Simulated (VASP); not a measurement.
# SiGe2 (P3m1) in VASP: notebook

The runs below take SiGe2 through single point, with r2SCAN, PBE.

Everything below comes from runs of VASP 6.6.1. Logs are shortened: lines on timing, memory, paths and dates and some standing lists are left out, and cuts for length are marked.

**1. The cell of the first run**

It takes space group P3m1 (No. 156, trigonal). Conventional cell: a = 3.954 Å, b = 3.954 Å, c = 9.658 Å, α = 90.00°, β = 90.00°, γ = 120.00°. Si (site symmetry 3m) has 4 Ge at 2.39 to 2.41 Å within 3.2 Å. Si (site symmetry 3m) has 4 Ge at 2.40 to 2.41 Å within 3.2 Å. Ge (site symmetry 3m) has 4 Ge at 2.43 to 2.45 Å within 3.2 Å. Ge (site symmetry 3m) has 4 Si at 2.40 to 2.41 Å within 3.2 Å. Within 3.2 Å of Ge (site symmetry 3m) lie 3 Si at 2.41 Å and 1 Ge at 2.45 Å. Within 3.2 Å of Ge (site symmetry 3m) lie 1 Si at 2.39 Å and 3 Ge at 2.43 Å.

**2. Single point, r2SCAN**

Input file POSCAR:

```
SiGe2
1.0
    3.9538420109      0.0000000000      0.0000000000
   -1.9769210054      3.4241276240      0.0000000000
    0.0000000000      0.0000000000      9.6583490702
Si Ge
2 4
Direct
    0.0000000000      0.0000000000     -0.0017084882
    0.6666666667      0.3333333333      0.6681121495
    0.3333333333      0.6666666667      0.3332235851
    0.6666666667      0.3333333333      0.9168840578
    0.3333333333      0.6666666667      0.5872658529
    0.0000000000      0.0000000000      0.2462228430
```

Input file INCAR.step1:

```
ALGO = Normal ; EDIFF = 1E-4
ENCUT = 520 ; GGA = PE
ISMEAR = -1 ; LASPH = True
LCHARG = False ; LREAL = False
LWAVE = True ; NBANDS = 41
NELM = 80 ; PREC = Accurate
SIGMA = 0.02
```

Input file INCAR.step2:

```
ALGO = Normal ; EDIFF = 1E-6
ENCUT = 520 ; ISIF = 2
ISMEAR = -1 ; ISTART = 1
LASPH = True ; LCHARG = False
LMIXTAU = True ; LREAL = False
LWAVE = False ; METAGGA = R2SCAN
NBANDS = 41 ; NELM = 80
PREC = Accurate ; SIGMA = 0.02
```

Input file KPOINTS:

```
k-points
0
Gamma
  6 6 2
```

Potentials or basis: VASP PAW PBE potentials, release 64 (Si, Ge_d).

Launch:

```sh
$ cat potpaw_PBE.64/Si/POTCAR potpaw_PBE.64/Ge_d/POTCAR > POTCAR
$ cp INCAR.step1 INCAR
$ mpirun -np 1 vasp_std > vasp.out
$ cp INCAR.step2 INCAR
$ mpirun -np 1 vasp_std > vasp.out
```

OUTCAR:

```text
EDIFF = 1E-6
   ENCUT = 520
   ISIF = 2
   ISMEAR = -1
   ISTART = 1
   LASPH = True
   LREAL = False
   METAGGA = R2SCAN
   NELM = 80
   PREC = Accurate

 ion  position               nearest neighbor table
   1  0.000  0.000  0.998-   6 2.39   4 2.41   4 2.41   4 2.41
   2  0.667  0.333  0.668-   4 2.40   5 2.41   5 2.41   5 2.41
   3  0.333  0.667  0.333-   6 2.43   6 2.43   6 2.43   5 2.45
   4  0.667  0.333  0.917-   2 2.40   1 2.41   1 2.41   1 2.41
   5  0.333  0.667  0.587-   2 2.41   2 2.41   2 2.41   3 2.45
   6  0.000  0.000  0.246-   1 2.39   3 2.43   3 2.43   3 2.43

  LATTYP: Found a hexagonal cell.
 ALAT       =     3.9538420109
 C/A-ratio  =     2.4427756707

  Lattice vectors:

 A1 = (   3.9538420109,   0.0000000000,   0.0000000000)
 A2 = (  -1.9769210054,   3.4241276240,   0.0000000000)
 A3 = (   0.0000000000,   0.0000000000,   9.6583490702)

Analysis of symmetry for initial positions (statically):
=====================================================================
 Subroutine PRICEL returns:
 Original cell was already a primitive cell.

 Routine SETGRP: Setting up the symmetry group for a
 hexagonal supercell.

 Subroutine GETGRP returns: Found  6 space group operations
 (whereof  6 operations were pure point group operations)
 out of a pool of 24 trial point group operations.

The static configuration has the point symmetry C_3v.

Analysis of symmetry for dynamics (positions and initial velocities):
=====================================================================
 Subroutine PRICEL returns:
 Original cell was already a primitive cell.

 Routine SETGRP: Setting up the symmetry group for a
 hexagonal supercell.

 Subroutine GETGRP returns: Found  6 space group operations
 (whereof  6 operations were pure point group operations)
 out of a pool of 24 trial point group operations.

The dynamic configuration has the point symmetry C_3v.

 Subroutine INISYM returns: Found  6 space group operations
 (whereof  6 operations are pure point group operations),
 and found     1 'primitive' translations

----------------------------------------------------------------------------------------

                                     Primitive cell

  volume of cell :     130.7592

[... 83 lines left out ...]
   ENCUT  =  520.0 eV  38.22 Ry    6.18 a.u.   7.35  7.35 17.96*2*pi/ulx,y,z
   NELM   =     80;   NELMIN=  2; NELMDL=  0     # of ELM steps
   EDIFF  = 0.1E-05   stopping-criterion for ELM
   LREAL  =      F    real-space projection
   EDIFFG = 0.1E-04   stopping-criterion for IOM
   NSW    =      0    number of steps for IOM
   IBRION =     -1    ionic relax: 0-MD 1-quasi-New 2-CG
   NFREE  =      0    steps in history (QN), initial steepest desc. (CG)
   ISIF   =      2    stress and relaxation
   ISYM   =      2    0-nonsym 1-usesym 2-fastsym
   POTIM  = 0.5000    time-step for ionic-motion
   TEBEG  =    0.0;   TEEND  =   0.0 temperature during run
   PSTRESS=    0.0 pullay stress
   NELECT =      64.0000    total number of electrons
   NUPDOWN=      -1.0000    fix difference up-down
   EMIN   =  10.00;   EMAX   =-10.00  energy-range for DOS
   EFERMI =   0.00;   METHOD = LEGACY
   ISMEAR =    -1;   SIGMA  =   0.02  broadening in eV -4-tet -1-fermi 0-gaus
   EFERMI_NEDOS =   21; number of points for ismear=-14 and -15
   IALGO  =     38    algorithm
   IMIX   =      4    mixing-type and parameters
     AMIX     =   0.40;   BMIX     =  1.00
     AMIX_MAG =   1.60;   BMIX_MAG =  1.00
  volume/ion in A,a.u.               =      21.79       147.07
  Fermi-wavevector in a.u.,A,eV,Ry     =   1.290162  2.438052 22.647127  1.664517
  Thomas-Fermi vector in A             =   2.422010
   LORBIT       =      0    0 simple, 1 ext, 2 COOP (PROOUT), +10 PAW based schemes
   METAGGA = R2SCAN    functional components
   LHFCALC =     F    Hartree Fock is set to
   AEXX    =    0.0000 exact exchange contribution
   IVDW    =     0    specifies the selected vdW correction
   LEPSILON=     F    determine dielectric tensor
   LRPA    =     F    only Hartree local field effects (RPA)
 non-spin polarized calculation
  energy-cutoff  :      520.00
  volume of cell :      130.76
 maximum number of plane-waves:      3557
 NGX is ok and might be reduce to    30
   NGX = 15   NGY = 15   NGZ = 35

 number of electron      64.0000040 magnetization

 Free energy of the ion-electron system (eV)
  ---------------------------------------------------
  ext. energy  EPLUGINS =         0.00000000
  ---------------------------------------------------
  free energy    TOTEN  =       -72.91171562 eV

  energy without entropy =      -72.91171562  energy(sigma->0) =      -72.91171562

 E-fermi :   5.5147     XC(G=0): -10.5202

 val. band max:        5.1009171773   @ k =   0.0000   0.0000   0.0000
 cond. band min:       5.9354766682   @ k =   0.5000   0.0000   0.0000
 fundamental gap:      0.8345594909
 Fermi energy:         5.5147429934

 k-point     1 :       0.0000    0.0000    0.0000
  band No.  band energies     occupation
      1     -20.2154      2.00000
      2     -20.2154      2.00000
      3     -20.2004      2.00000
      4     -20.1393      2.00000
      5     -20.1392      2.00000
      6     -20.0639      2.00000
[... 605 lines left out ...]
     40      11.3596      0.00000
     41      11.5760      0.00000

------------------------ aborting loop because EDIFF is reached ----------------------------------------

  FORCE on cell =-STRESS in cart. coord.  units (eV):
  Direction    XX          YY          ZZ          XY          YZ          ZX
  --------------------------------------------------------------------------------------
  -------------------------------------------------------------------------------------
  Total        0.0034329      0.0034329      0.0034370      0.0000000      0.0000000      0.0000000
  in kB        0.0420625      0.0420625      0.0421134      0.0000000      0.0000000      0.0000000
  external PRESSURE =       0.0420795 kB  Pullay stress =       0.0000000 kB

 VOLUME and BASIS-vectors are now :
 -----------------------------------------------------------------------------
  energy-cutoff  :      520.00
  volume of cell :      130.76
      direct lattice vectors                 reciprocal lattice vectors
     3.953842011  0.000000000  0.000000000     0.252918553  0.146022595  0.000000000
    -1.976921005  3.424127624  0.000000000     0.000000000  0.292045189  0.000000000
     0.000000000  0.000000000  9.658349070     0.000000000  0.000000000  0.103537364

 POSITION                                       TOTAL-FORCE (eV/Angst)
 -----------------------------------------------------------------------------------
      0.00000      0.00000      9.64185        -0.000000     -0.000000     -0.000428
      1.97692      1.14138      6.45286        -0.000000     -0.000000     -0.003825
     -0.00000      2.28275      3.21839        -0.000000      0.000000      0.006107
      1.97692      1.14138      8.85559         0.000000     -0.000000     -0.010101
     -0.00000      2.28275      5.67202         0.000000      0.000000      0.014114
      0.00000      0.00000      2.37811        -0.000000      0.000000     -0.005868
 -----------------------------------------------------------------------------------
    total drift:                               -0.000011      0.000006      0.018839

  FREE ENERGIE OF THE ION-ELECTRON SYSTEM (eV)
  ---------------------------------------------------
  free  energy   TOTEN  =       -72.9117156177 eV

  energy  without entropy=      -72.9117156177  energy(sigma->0) =      -72.91171562
```

OUTCAR.step1:

```text
EDIFF = 1E-4
   ENCUT = 520
   GGA = PE
   ISMEAR = -1
   LASPH = True
   LREAL = False
[... 839 lines left out ...]
      1.97692      1.14138      8.85559        -0.000000      0.000000      0.008386
     -0.00000      2.28275      5.67202         0.000000     -0.000000      0.060515
      0.00000      0.00000      2.37811        -0.000000     -0.000000     -0.063792
 -----------------------------------------------------------------------------------
    total drift:                                0.000001     -0.000001     -0.001311

  FREE ENERGIE OF THE ION-ELECTRON SYSTEM (eV)
  ---------------------------------------------------
  free  energy   TOTEN  =       -28.7102097937 eV

  energy  without entropy=      -28.7102097747  energy(sigma->0) =      -28.71020978
```

OSZICAR.step1:

```text
N       E                     dE             d eps       ncg     rms          rms(c)
DAV:   1     0.626246677120E+03    0.62625E+03   -0.30268E+04  1364   0.374E+03
DAV:   2     0.875878113686E+02   -0.53866E+03   -0.51430E+03  1148   0.903E+02
DAV:   3    -0.216251941281E+02   -0.10921E+03   -0.10629E+03  1299   0.216E+02
DAV:   4    -0.288473565225E+02   -0.72222E+01   -0.71672E+01  1340   0.628E+01
DAV:   5    -0.290449606408E+02   -0.19760E+00   -0.19728E+00  1342   0.114E+01    0.652E+00
DAV:   6    -0.288175755307E+02    0.22739E+00   -0.15827E-01  1647   0.425E+00    0.388E+00
DAV:   7    -0.287043846125E+02    0.11319E+00   -0.22536E-01  1302   0.331E+00    0.274E-01
DAV:   8    -0.287083332311E+02   -0.39486E-02   -0.22581E-02  1400   0.199E+00    0.166E-01
DAV:   9    -0.287098136820E+02   -0.14805E-02   -0.25151E-03  1398   0.562E-01    0.803E-02
DAV:  10    -0.287101117666E+02   -0.29808E-03   -0.24443E-04  1111   0.258E-01    0.332E-02
DAV:  11    -0.287102097937E+02   -0.98027E-04   -0.14537E-04   971   0.195E-01
   1 F= -.28710210E+02 E0= -.28710210E+02  d E =-.190169E-07
```

Run time: 2.7 min. Hardware: 1 thread of AMD EPYC 9R45 (Zen 5), shared host; peak memory 0.25 GiB.

Results:

```yaml
Free_energy: -72.9117 eV
Pressure: 0.0 GPa
Largest_force: 0.014 eV/Å
Band_gap_on_the_k_mesh: 0.83 eV (least direct gap 1.02 eV)
```

Forces on the atoms (eV/Å):
```
Si   0.000  0.000  0.000
Si   0.000  0.000 -0.004
Ge   0.000  0.000  0.006
Ge   0.000  0.000 -0.010
Ge   0.000  0.000  0.014
Ge   0.000  0.000 -0.006
```

Caveat: the PAW data sets were made with another functional, which shifts forces and pressure a little. A k mesh can miss the band edges.

**3. Single point, PBE**

Input file INCAR:

```
PREC = Accurate
ENCUT = 520
EDIFF = 1E-6
ISMEAR = -1
SIGMA = 0.02
LREAL = False
LASPH = True
NELM = 60
ALGO = Normal
ISIF = 2
LWAVE = False
LCHARG = False
GGA = PE
NBANDS = 41
```

Input file KPOINTS:

```
Automatic mesh
0
Gamma
  12 12 4
```

POSCAR is that of step 2.

Potentials or basis: VASP PAW PBE potentials, release 64 (Si, Ge_d).

Launch:

```sh
$ cat potpaw_PBE.64/Si/POTCAR potpaw_PBE.64/Ge_d/POTCAR > POTCAR
$ mpirun -np 1 vasp_std > vasp.out
```

Run time: 3.2 min. Hardware: 1 thread of AMD EPYC 9R45 (Zen 5), shared host; peak memory 0.39 GiB.

Results (log left out):

```yaml
Free_energy: -28.7625 eV
Pressure: 2.5 GPa
Largest_force: 0.065 eV/Å
Band_gap_on_the_k_mesh: 0.56 eV (least direct gap 0.73 eV)
```

Forces on the atoms (eV/Å):
```
Si   0.000  0.000 -0.010
Si   0.000  0.000  0.004
Ge   0.000  0.000  0.014
Ge   0.000  0.000  0.005
Ge   0.000  0.000  0.053
Ge   0.000  0.000 -0.065
```

Stress tensor (GPa, compression positive):
```
2.37 0.00 0.00
0.00 2.37 0.00
0.00 0.00 2.73
```

Levels at points of the mesh, in eV from the valence-band top:
```tsv
k point	band 29	band 30	band 31	band 32	band 33	band 34	band 35	band 36
(0.00, 0.00, 0.00)	-1.07	-0.02	0.00	0.00	0.73	0.81	1.16	2.48
(0.50, 0.00, 0.00)	-3.05	-2.94	-2.01	-1.85	0.62	0.83	1.71	1.88
(0.00, 0.00, 0.50)	-0.65	-0.65	-0.39	-0.39	0.59	1.40	1.44	3.05
(0.50, 0.00, 0.50)	-2.81	-2.66	-1.36	-1.36	0.61	0.90	1.17	2.68
```

A k mesh can miss the band edges.

**4. Single point, PBE**

This run uses another cell than the first one, of 22.56 Å³/atom.

Input file INCAR:

```
SYSTEM = SiGe2
PREC = Accurate
ENCUT = 520
EDIFF = 1E-6
ISMEAR = -1
SIGMA = 0.02
LREAL = .False.
LASPH = .True.
NELM = 80
ALGO = Normal
ISIF = 2
LWAVE = .False.
LCHARG = .True.
GGA = PE
LELF = .True.
LVHAR = .True.
NBANDS = 41
```

Input file KPOINTS:

```
Automatic mesh
0
Gamma
  12 12 4
  0 0 0
```

Input file POSCAR:

```
SiGe2
1.0
    3.9958140310      0.0000000000      0.0000000000
   -1.9979070155      3.4604764596      0.0000000000
    0.0000000000      0.0000000000      9.7885366152
Si Ge
2 4
Direct
    0.0000000000      0.0000000000     -0.0018511468
    0.6666666667      0.3333333333      0.6685748088
    0.3333333333      0.6666666667      0.3333054076
    0.6666666667      0.3333333333      0.9167724725
    0.3333333333      0.6666666667      0.5876789151
    0.0000000000      0.0000000000      0.2455195429
```

Launch:

```sh
$ cat potpaw_PBE.64/Si/POTCAR potpaw_PBE.64/Ge_d/POTCAR > POTCAR
$ mpirun -np 1 vasp_std > vasp.out
```

It took 3.4 min on 1 thread of AMD EPYC 9R45 (Zen 5), shared host; peak memory 0.4 GiB.

It converged, with:

```
Free energy            : -28.7976 eV
Pressure               : -0.1 GPa
Largest force          : 0.005 eV/Å
Band gap on the k mesh : 0.47 eV (least direct gap 0.55 eV)
```

Forces in eV/Å, atoms in the order of the input:
```
Si   0.000  0.000  0.001
Si   0.000  0.000  0.000
Ge   0.000  0.000 -0.001
Ge   0.000  0.000  0.000
Ge   0.000  0.000  0.005
Ge   0.000  0.000 -0.005
```

Levels at points of the mesh, in eV from the valence-band top:
| k point | band 28 | band 29 | band 30 | band 31 | band 32 | band 33 | band 34 | band 35 | band 36 | band 37 |
| --- | --- | --- | --- | --- | --- | --- | --- | --- | --- | --- |
| (0.00, 0.00, 0.00) | -1.02 | -1.02 | -0.05 | 0.00 | 0.00 | 0.55 | 0.69 | 0.90 | 2.46 | 2.46 |
| (0.50, 0.00, 0.00) | -2.97 | -2.95 | -2.86 | -1.95 | -1.78 | 0.66 | 0.86 | 1.66 | 1.81 | 3.69 |
| (0.00, 0.00, 0.50) | -1.37 | -0.64 | -0.64 | -0.36 | -0.36 | 0.49 | 1.26 | 1.30 | 3.01 | 3.01 |
| (0.50, 0.00, 0.50) | -3.59 | -2.73 | -2.55 | -1.33 | -1.32 | 0.47 | 0.92 | 1.20 | 2.63 | 2.72 |

A k mesh can miss the band edges.

**5. Summary**

| level | cell | k mesh | gap on the mesh (eV) | pressure (GPa) | largest force (eV/Å) |
| --- | --- | --- | --- | --- | --- |
| r2SCAN | a = 3.954, b = 3.954, c = 9.658 Å, angles 90.0, 90.0, 120.0°, 6 atoms | 6 × 6 × 2 | 0.83 | 0.0 | 0.01 |
| PBE | a = 3.954, b = 3.954, c = 9.658 Å, angles 90.0, 90.0, 120.0°, 6 atoms | 12 × 12 × 4 | 0.56 | 2.5 | 0.07 |
| PBE | a = 3.996, b = 3.996, c = 9.789 Å, angles 90.0, 90.0, 120.0°, 6 atoms | 12 × 12 × 4 | 0.47 | -0.1 | - |

Alike in all rows: task single point; potentials or basis VASP PAW PBE potentials, release 64 (Si, Ge_d); no spin polarisation; cutoff (eV) 520; smearing fermi-dirac 0.02 eV.

Caveats: the PAW data sets were made with another functional, which shifts forces and pressure a little (at least some runs).

Absolute energies hang on the potentials; compare differences alone.
